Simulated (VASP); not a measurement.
# AgRh4 (Im-3m) in VASP: a series of runs

AgRh4 is run at these levels: PBE; tasks: single point.

Everything below comes from runs of VASP 6.6.1. Logs are shortened: lines on timing, memory, paths and dates and some standing lists are left out, and cuts for length are marked.

## (1) The cell of the first run

It takes space group Im-3m (No. 229, cubic). The conventional cell has a = 5.266 Å, b = 5.266 Å, c = 5.266 Å, α = 90.00°, β = 90.00°, γ = 90.00°. Ag (site symmetry m-3m) has 8 Rh at 2.28 Å within 3.0 Å. Rh (site symmetry -3m) has 2 Ag at 2.28 Å and 6 Rh at 2.63 Å within 3.0 Å.

The cell was generated, and may not be a known phase.

## (2) Single point, PBE

File INCAR:

```
PREC     = Accurate       # precision mode
ENCUT    = 520            # plane-wave cutoff, eV
EDIFF    = 1E-7           # SCF threshold, eV
ISMEAR   = 0              # smearing method
SIGMA    = 0.1            # smearing width, eV
LREAL    = F              # projectors in reciprocal space
LASPH    = T              # aspherical terms in the spheres
NELM     = 100            # most SCF steps
ALGO     = Normal         # electronic algorithm
ISIF     = 2              # what is computed and relaxed
LWAVE    = F              # write WAVECAR
LCHARG   = T              # write CHGCAR
GGA      = PE             # functional
LELF     = T              # ELF
LVHAR    = T            
NBANDS   = 44             # bands
```

File KPOINTS:

```
Automatic mesh
0
Gamma
  6 6 6
```

File POSCAR:

```
AgRh4
1.0
   -2.6329190200      2.6329190200      2.6329190200
    2.6329190200     -2.6329190200      2.6329190200
    2.6329190200      2.6329190200     -2.6329190200
Ag Rh
1 4
Direct
    0.0000000000      0.0000000000      0.0000000000
    0.0000000000      0.0000000000      0.5000000000
    0.0000000000      0.5000000000      0.0000000000
    0.5000000000      0.0000000000      0.0000000000
    0.5000000000      0.5000000000      0.5000000000
```

Potentials or basis: VASP PAW PBE potentials, release 64 (Ag, Rh_pv).

Run with:

```
> cat potpaw_PBE.64/Ag/POTCAR potpaw_PBE.64/Rh_pv/POTCAR > POTCAR
> mpirun -np 1 vasp_std > vasp.out
```

OUTCAR:

```text
PREC = Accurate
   ENCUT = 520
   EDIFF = 1E-7
   ISMEAR = 0
   LREAL = F
   LASPH = T
   NELM = 100
   ISIF = 2
   GGA = PE

 ion  position               nearest neighbor table
   1  0.000  0.000  0.000-   2 2.28   3 2.28   4 2.28   5 2.28   2 2.28   3 2.28   4 2.28   5 2.28

   2  0.000  0.000  0.500-   1 2.28   1 2.28   4 2.63   5 2.63   3 2.63   3 2.63   4 2.63   5 2.63

   3  0.000  0.500  0.000-   1 2.28   1 2.28   4 2.63   5 2.63   2 2.63   2 2.63   5 2.63   4 2.63

   4  0.500  0.000  0.000-   1 2.28   1 2.28   3 2.63   5 2.63   5 2.63   2 2.63   2 2.63   3 2.63

   5  0.500  0.500  0.500-   1 2.28   1 2.28   3 2.63   4 2.63   4 2.63   3 2.63   2 2.63   2 2.63

  LATTYP: Found a body centered cubic cell.
 ALAT       =     5.2658380400

  Lattice vectors:

 A1 = (  -2.6329190200,   2.6329190200,   2.6329190200)
 A2 = (   2.6329190200,  -2.6329190200,   2.6329190200)
 A3 = (   2.6329190200,   2.6329190200,  -2.6329190200)

Analysis of symmetry for initial positions (statically):
=====================================================================
 Subroutine PRICEL returns:
 Original cell was already a primitive cell.

 Routine SETGRP: Setting up the symmetry group for a
 body centered cubic supercell.

 Subroutine GETGRP returns: Found 48 space group operations
 (whereof 48 operations were pure point group operations)
 out of a pool of 48 trial point group operations.

The static configuration has the point symmetry O_h .

Analysis of symmetry for dynamics (positions and initial velocities):
=====================================================================
 Subroutine PRICEL returns:
 Original cell was already a primitive cell.

 Routine SETGRP: Setting up the symmetry group for a
 body centered cubic supercell.

 Subroutine GETGRP returns: Found 48 space group operations
 (whereof 48 operations were pure point group operations)
 out of a pool of 48 trial point group operations.

The dynamic configuration has the point symmetry O_h .

 Subroutine INISYM returns: Found 48 space group operations
 (whereof 48 operations are pure point group operations),
 and found     1 'primitive' translations

----------------------------------------------------------------------------------------

                                     Primitive cell

  volume of cell :      73.0083

  direct lattice vectors                    reciprocal lattice vectors
    -2.632919020  2.632919020  2.632919020     0.000000000  0.189903296  0.189903296
     2.632919020 -2.632919020  2.632919020     0.189903296  0.000000000  0.189903296
     2.632919020  2.632919020 -2.632919020     0.189903296  0.189903296  0.000000000

  length of vectors
     4.560349515  4.560349515  4.560349515     0.268563817  0.268563817  0.268563817

  position of ions in fractional coordinates (direct lattice)
     0.000000000  0.000000000  0.000000000
     0.000000000  0.000000000  0.500000000
     0.000000000  0.500000000  0.000000000
     0.500000000  0.000000000  0.000000000
     0.500000000  0.500000000  0.500000000

  ion indices of the primitive-cell ions
   primitive index   ion index
                 1           1
                 2           2
                 3           3
                 4           4
                 5           5

----------------------------------------------------------------------------------------

 KPOINTS: Automatic mesh

Automatic generation of k-mesh.
 Grid dimensions read from file:
 generate k-points for:    6    6    6

 Generating k-lattice:

  Cartesian coordinates                     Fractional coordinates (reciprocal lattice)
     0.000000000  0.031650549  0.031650549     0.166666667  0.000000000  0.000000000
     0.031650549  0.000000000  0.031650549     0.000000000  0.166666667  0.000000000
     0.031650549  0.031650549  0.000000000     0.000000000  0.000000000  0.166666667

  Length of vectors
     0.044760636  0.044760636  0.044760636

  Shift w.r.t. Gamma in fractional coordinates (k-lattice)
     0.000000000  0.000000000  0.000000000

 Subroutine IBZKPT returns following result:
 ===========================================

 Found     16 irreducible k-points:

 Following reciprocal coordinates:
            Coordinates               Weight
  0.000000  0.000000  0.000000      1.000000
  0.166667  0.000000  0.000000     12.000000
  0.333333  0.000000  0.000000     12.000000
  0.500000  0.000000  0.000000      6.000000
  0.166667  0.166667  0.000000     24.000000
  0.333333  0.166667 -0.000000     48.000000
[... 8 lines left out ...]
  0.500000  0.500000  0.333333     12.000000
  0.500000  0.500000  0.500000      1.000000
   k-points           NKPTS =     16   k-points in BZ     NKDIM =     16   number of bands    NBANDS=     44
   number of dos      NEDOS =    301   number of ions     NIONS =      5
   total plane-waves  NPLWV =  46656
   dimension x,y,z NGX =    36 NGY =   36 NGZ =   36
   dimension x,y,z NGXF=    72 NGYF=   72 NGZF=   72
   ions per type =               1   4
   NGX,Y,Z   is equivalent  to a cutoff of  13.12, 13.12, 13.12 a.u.
   NGXF,Y,Z  is equivalent  to a cutoff of  26.25, 26.25, 26.25 a.u.
 SYSTEM =  unknown system
   PREC   = accura    normal or accurate (medium, high low for compatibility)
   ISTART =      0    job   : 0-new  1-cont  2-samecut
   ICHARG =      2    charge: 1-file 2-atom 10-const
   ISPIN  =      1    spin polarized calculation?
   LNONCOLLINEAR =      F non collinear calculations
   LSORBIT =      F    spin-orbit coupling
   LASPH  =      T    aspherical Exc in radial PAW
   ENCUT  =  520.0 eV  38.22 Ry    6.18 a.u.   8.48  8.48  8.48*2*pi/ulx,y,z
   NELM   =    100;   NELMIN=  2; NELMDL= -5     # of ELM steps
   EDIFF  = 0.1E-06   stopping-criterion for ELM
   LREAL  =      F    real-space projection
   EDIFFG = 0.1E-05   stopping-criterion for IOM
   NSW    =      0    number of steps for IOM
   IBRION =     -1    ionic relax: 0-MD 1-quasi-New 2-CG
   NFREE  =      0    steps in history (QN), initial steepest desc. (CG)
   ISIF   =      2    stress and relaxation
   ISYM   =      2    0-nonsym 1-usesym 2-fastsym
   POTIM  = 0.5000    time-step for ionic-motion
   TEBEG  =    0.0;   TEEND  =   0.0 temperature during run
   PSTRESS=    0.0 pullay stress
   NELECT =      71.0000    total number of electrons
   NUPDOWN=      -1.0000    fix difference up-down
   EMIN   =  10.00;   EMAX   =-10.00  energy-range for DOS
   EFERMI =   0.00;   METHOD = LEGACY
   ISMEAR =     0;   SIGMA  =   0.10  broadening in eV -4-tet -1-fermi 0-gaus
   EFERMI_NEDOS =   21; number of points for ismear=-14 and -15
   IALGO  =     38    algorithm
   IMIX   =      4    mixing-type and parameters
     AMIX     =   0.40;   BMIX     =  1.00
     AMIX_MAG =   1.60;   BMIX_MAG =  1.00
  volume/ion in A,a.u.               =      14.60        98.54
  Fermi-wavevector in a.u.,A,eV,Ry     =   1.621947  3.065036 35.793031  2.630714
  Thomas-Fermi vector in A             =   2.715641
   LORBIT       =      0    0 simple, 1 ext, 2 COOP (PROOUT), +10 PAW based schemes
   GGA     = PE    functional components
   LHFCALC =     F    Hartree Fock is set to
   AEXX    =    0.0000 exact exchange contribution
   IVDW    =     0    specifies the selected vdW correction
   LEPSILON=     F    determine dielectric tensor
   LRPA    =     F    only Hartree local field effects (RPA)
 non-spin polarized calculation
 Gauss-broadening in eV      SIGMA  =   0.10
  energy-cutoff  :      520.00
  volume of cell :       73.01
 maximum number of plane-waves:      1979
 NGX is ok and might be reduce to    36

 number of electron      71.0000013 magnetization

 Free energy of the ion-electron system (eV)
  ---------------------------------------------------
  ext. energy  EPLUGINS =         0.00000000
  ---------------------------------------------------
  free energy    TOTEN  =       -21.60527098 eV

  energy without entropy =      -21.56214521  energy(sigma->0) =      -21.58370810

 E-fermi :  10.7311     XC(G=0): -13.2891

 val. band max:       10.7270544275   @ k =   0.0000   0.0000   0.0000
 cond. band min:      10.7742081181   @ k =   0.3333   0.1667   0.1667
 fundamental gap:      0.0471536906
 Fermi energy:        10.7311156532

 k-point     1 :       0.0000    0.0000    0.0000
  band No.  band energies     occupation
      1     -35.9745      2.00000
      2     -35.9745      2.00000
      3     -35.9745      2.00000
      4     -35.5698      2.00000
      5     -35.5698      2.00000
      6     -35.5698      2.00000
[... 36 lines left out ...]
     43      15.6772      0.00000
     44      15.6772      0.00000

 k-point     2 :       0.1667    0.0000    0.0000
  band No.  band energies     occupation
      1     -35.9759      2.00000
      2     -35.9655      2.00000
      3     -35.9469      2.00000
      4     -35.5763      2.00000
      5     -35.5566      2.00000
      6     -35.5553      2.00000
[... 36 lines left out ...]
     43      16.3656      0.00000
     44      16.5551      0.00000

 k-point     3 :       0.3333    0.0000    0.0000
  band No.  band energies     occupation
      1     -35.9794      2.00000
      2     -35.9476      2.00000
      3     -35.8708      2.00000
      4     -35.6550      2.00000
      5     -35.5174      2.00000
      6     -35.5130      2.00000
[... 36 lines left out ...]
     43      17.1897      0.00000
     44      18.5596      0.00000

 k-point     4 :       0.5000    0.0000    0.0000
  band No.  band energies     occupation
      1     -35.9814      2.00000
      2     -35.9388      2.00000
      3     -35.7759      2.00000
      4     -35.7514      2.00000
      5     -35.4811      2.00000
      6     -35.4743      2.00000
[... 506 lines left out ...]
     43      17.8883      0.00000
     44      20.1401      0.00000

 k-point    15 :       0.5000    0.5000    0.3333
  band No.  band energies     occupation
      1     -36.1270      2.00000
      2     -35.8583      2.00000
      3     -35.8313      2.00000
      4     -35.8261      2.00000
      5     -35.6124      2.00000
      6     -35.5938      2.00000
[... 36 lines left out ...]
     43      16.4287      0.00000
     44      20.5770      0.00000

 k-point    16 :       0.5000    0.5000    0.5000
  band No.  band energies     occupation
      1     -36.1584      2.00000
      2     -35.8478      2.00000
      3     -35.8478      2.00000
      4     -35.8478      2.00000
      5     -35.6302      2.00000
      6     -35.6302      2.00000
[... 36 lines left out ...]
     43      15.4594      0.00000
     44      21.0611      0.00000

------------------------ aborting loop because EDIFF is reached ----------------------------------------

  FORCE on cell =-STRESS in cart. coord.  units (eV):
  Direction    XX          YY          ZZ          XY          YZ          ZX
  --------------------------------------------------------------------------------------
  -------------------------------------------------------------------------------------
  Total       29.0726546     29.0726546     29.0726546     -0.0000000     -0.0000000      0.0000000
  in kB      638.0030790    638.0030790    638.0030790     -0.0000000     -0.0000000      0.0000000
  external PRESSURE =     638.0030790 kB  Pullay stress =       0.0000000 kB

 VOLUME and BASIS-vectors are now :
 -----------------------------------------------------------------------------
  energy-cutoff  :      520.00
  volume of cell :       73.01
      direct lattice vectors                 reciprocal lattice vectors
    -2.632919020  2.632919020  2.632919020     0.000000000  0.189903296  0.189903296
     2.632919020 -2.632919020  2.632919020     0.189903296  0.000000000  0.189903296
     2.632919020  2.632919020 -2.632919020     0.189903296  0.189903296  0.000000000

 POSITION                                       TOTAL-FORCE (eV/Angst)
 -----------------------------------------------------------------------------------
      0.00000      0.00000      0.00000        -0.000000     -0.000000      0.000000
      1.31646      1.31646     -1.31646        -0.000000     -0.000000     -0.000000
      1.31646     -1.31646      1.31646         0.000000     -0.000000      0.000000
     -1.31646      1.31646      1.31646         0.000000     -0.000000     -0.000000
      1.31646      1.31646      1.31646         0.000000      0.000000      0.000000
 -----------------------------------------------------------------------------------
    total drift:                                0.000000     -0.000000      0.000000

  FREE ENERGIE OF THE ION-ELECTRON SYSTEM (eV)
  ---------------------------------------------------
  free  energy   TOTEN  =       -21.6052709838 eV

  energy  without entropy=      -21.5621452140  energy(sigma->0) =      -21.58370810
```

Run time: 63 s. Hardware: 1 thread of Intel Xeon Platinum 8259CL at 2.50GHz (Skylake/Cascade Lake), shared host; peak memory 0.22 GiB.

What came out:

| Quantity | Value |
| --- | --- |
| Free energy | -21.6053 eV |
| Pressure | 63.8 GPa |
| Band gap on the k mesh | zero (an odd number of electrons rules out a gap without spin polarisation) |

Caveat: the cell stands under pressure.

[end of part 1 of 2]

The gap in the log of VASP goes by the Fermi energy; the results here count the filled bands.